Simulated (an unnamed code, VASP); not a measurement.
# One calculation of KBr, two programs

Contents of POSCAR:

```
KBr
1.0
    0.0110074928      3.3132553269      3.3132553269
    3.3132553269      0.0110074928      3.3132553269
    3.3132553269      3.3132553269      0.0110074928
K Br
1 1
Direct
    0.0000000000      0.0000000000      0.0000000000
    0.5000000000      0.5000000000      0.5000000000
```

The input INCAR.step1:

```
PREC = Accurate
ENCUT = 520
EDIFF = 1E-5
ISMEAR = 0
SIGMA = 0.01
LREAL = F
LASPH = T
NELM = 60
ALGO = Normal
ISIF = 2
LWAVE = T
LCHARG = F
GGA = PE
NBANDS = 15
```

INCAR.step2

```
PREC = Accurate
ENCUT = 520
EDIFF = 1E-7
ISMEAR = 0
SIGMA = 0.01
LREAL = F
LASPH = T
NELM = 60
ALGO = Normal
ISIF = 2
LWAVE = F
LCHARG = F
GGA = PE
LHFCALC = T
HFSCREEN = 0.2079
PRECFOCK = Normal
ISTART = 1
NBANDS = 15
```

KPOINTS

```
regular mesh
0
Gamma
  4 4 4
```

Input for the unnamed code:

```yaml
crystal:
  lattice:
    - [0.0110074928, 3.3132553269, 3.3132553269]
    - [3.3132553269, 0.0110074928, 3.3132553269]
    - [3.3132553269, 3.3132553269, 0.0110074928]
  atoms:
    - { symbol: K, position: [0.0, 0.0, 0.0] }
    - { symbol: Br, position: [0.5, 0.5, 0.5] }
kpoints:
  mp_grid: { grid: [4, 4, 4] }
  band_path:
    path:
      - [0.0, 0.0, 0.0]
      - [0.5, 0.0, 0.5]
      - [0.625, 0.25, 0.625]
      - [0.375, 0.375, 0.75]
      - [0.5, 0.5, 0.5]
      - [0.5, 0.25, 0.75]
    npoints: 1
hamiltonian:
  xc: hse06
scf:
  occupations: { method: fixed }
  n_extra_bands: 4
output:
  forces: true
  stress: true
  eigenvalues: true
```

Change from the starting cell: shear_111 strain +0.5%.

Alike in both runs: task single point; functional HSE06; k mesh 4 × 4 × 4; no spin polarisation.

|  | VASP | unnamed code |
| --- | --- | --- |
| version | VASP 6.6.1 | unnamed code |
| potentials or method | VASP PAW PBE potentials, release 64 (K_sv, Br) | plane waves, PAW |
| plane-wave cutoff (eV) | 520 | 420 |
| occupations | gaussian, width 0.01 eV | fixed |
| valence electrons in the cell | 16 | 16 |

|  | VASP | unnamed code | unnamed code less VASP |
| --- | --- | --- | --- |
| gap on the k mesh at the Fermi level (eV) | 5.57 | 5.58 | +0.003 |
| pressure (GPa) | 0.4 | 0.3 | -0.02 |

The unnamed code's warnings: stress exchange threshold loose, stress scf threshold loose.

Run times:

- unnamed code: 7.7 s of wall time on 4 threads of an Intel Xeon 6975P-C (Granite Rapids), started by `dft run input.yaml --threads 4 --pin off --max-ram 4608MiB --backend cpu --events-out ev --progress --plain --runs-dir out`.

Each run was timed once on a shared host, so it is rough. A time includes anything else that the run computed. The unnamed code was a development build.
